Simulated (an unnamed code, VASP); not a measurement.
NaI: VASP beside the unnamed code

```xyz
4
Lattice="4.4449 0.0000 0.0000 -2.2225 3.8494 0.0000 0.0000 0.0000 7.2354" Properties=species:S:1:pos:R:3 pbc="T T T"
Na    0.0000    0.0000    3.6177
Na    0.0000    0.0000    0.0000
I     0.0000    2.5663    1.8089
I     2.2225    1.2831    5.4266
```

Alike in both runs: task relaxation of cell and atoms; functional PBEsol; k mesh 6 × 6 × 4; occupations gaussian, width 0.02 eV; no spin polarisation.

|  | VASP | unnamed code |
| --- | --- | --- |
| version | VASP 6.6.1 | unnamed code |
| potentials or method | VASP PAW PBE potentials, release 64 (Na_pv, I), cutoff 600 eV | scalar-relativistic, plane waves, PAW |
| valence electrons in the cell | 28 | 52 |

VASP gave:

- gap on the k mesh at the Fermi level, each at its own relaxed structure (eV): 3.48
- relaxed volume (Å³/atom): 33.00
- relaxed cell length with the largest relative difference (Å): 7.638

Problem. Estimate the unnamed code's values.

Solution. gap on the k mesh at the Fermi level, each at its own relaxed structure (eV): 3.51; relaxed volume (Å³/atom): 32.79; relaxed cell length with the largest relative difference (Å): 7.609.

VASP's potentials were made for PBE, not for PBEsol. VASP's potentials hold 28 valence electrons a cell and the unnamed code's 52, so a difference there can come from the potentials and not from the codes.

Neither program's run includes spin-orbit coupling.

Time and hardware:

|  | VASP | unnamed code |
| --- | --- | --- |
| wall time | not given | 25 s |
| run on | 1 core | 1 thread |
| processor | Intel Xeon Platinum 8259CL (Skylake/Cascade Lake) | Arm Neoverse V1 |
| launch command | `mpirun -np 1 vasp_std > vasp.out` | `dft run input.yaml --threads 1 --pin off --max-ram 2560MiB --backend cpu --events-out ev --progress --plain --runs-dir out` |

Each run was timed once on a shared host, so it is rough. The unnamed code's time covers its whole relaxation, of 5 steps. The unnamed code was a development build. These times show the scale of the cost.
